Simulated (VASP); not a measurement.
## Mo: single point with PBEsol

The system is Mo.

```
CELL_PARAMETERS angstrom
-1.65046 1.60333 1.60333
1.65046 -1.60333 1.60333
1.65046 1.60333 -1.60333
ATOMIC_POSITIONS crystal
Mo 0.00000 0.00000 0.00000
```

This cell differs from its parent crystal: strained.

```json
{"Program": "VASP 6.6.1", "Task": "single point", "Functional": "PBEsol", "Potentials or basis": "VASP PAW PBE potentials, release 64 (Mo_sv)", "Cutoff": "520 eV", "k mesh": "16 × 16 × 16", "Occupations": "gaussian, width 0.1 eV", "Spin": "no spin polarisation"}
```

```json
{
  "Pressure": "-22.6 GPa",
  "Band gap on the k mesh": "zero (bands 7 and 8 overlap by 4.55 eV)"
}
```

Stress tensor (GPa, compression positive):
```
-27.54   0.00   0.00
  0.00 -20.15   0.00
  0.00   0.00 -20.15
```

Levels at points of the mesh, in eV from the Fermi level:
```csv
k point,band 4,band 5,band 6,band 7,band 8,band 9,band 10,band 11
"(0.00, 0.00, 0.00)",-34.62,-6.96,-1.28,-1.28,-0.99,1.34,1.70,14.37
"(0.50, 0.00, 0.00)",-34.64,-4.86,-3.21,1.51,1.77,2.21,4.30,10.63
"(0.00, 0.50, 0.00)",-34.62,-4.83,-2.90,1.30,1.34,2.08,4.23,10.37
"(0.50, 0.50, 0.50)",-35.35,-4.87,-4.80,3.53,3.62,3.62,7.95,8.70
```

Run time: 49 s on 1 thread of Oxide Virtual Turin-like Processor, on a shared host, peak memory 0.16 GiB.

Caveat: the cell differs from its parent crystal (strained); the stress differs along the axes, from -28 to -20 GPa; the PAW data sets were made with another functional, which shifts forces and pressure a little.
